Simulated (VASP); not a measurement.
Runs of VASP 6.6.1 on K2S. The structure is that of space group Fm-3m (No. 225), or close to it. The cells are those of the table. 

| level | cell | gap on the mesh (eV) | pressure (GPa) |
| --- | --- | --- | --- |
| PBE | a = 5.242 Å, angles 60.0°, 3 atoms | 2.37 | (b) |
| PBEsol | a = 5.345 Å, angles 60.0°, 3 atoms | 2.13 | (a) |
| PBEsol | a = 5.135 Å, angles 60.0°, 3 atoms | 2.42 | 0.7 |
| PBE | a = 5.207 Å, angles 60.0°, 3 atoms | 2.42 | 0.8 |
| PBEsol | a = 5.242 Å, angles 60.0°, 3 atoms | 2.27 | -0.5 |
| PBE | a = 5.172 Å, angles 60.0°, 3 atoms | 2.48 | 1.3 |
| PBE | a = 5.135 Å, angles 60.0°, 3 atoms | 2.53 | 1.8 |

Alike in all rows: task single point; potentials or basis VASP PAW PBE potentials, release 64 (K_sv, S); no spin polarisation; k mesh 6 × 6 × 6; cutoff (eV) 500; smearing fermi-dirac 0.05 eV.

**Question.** Estimate the missing entries.

**Answer.** (a) -1.4; (b) 0.4.

Caveats: the PAW data sets were made with another functional, which shifts forces and pressure a little (some runs).

A k mesh can miss the band edges.

Wall times with 3 atoms in the input: PBE single point (4 runs), 17 to 20 s each on one MPI rank of Intel Xeon 6975P-C (Granite Rapids); PBEsol single point (3 runs), 49 to 60 s each on one MPI rank of Intel Xeon 8259CL. Each time covers all that its run computed. The hosts were shared with other jobs.
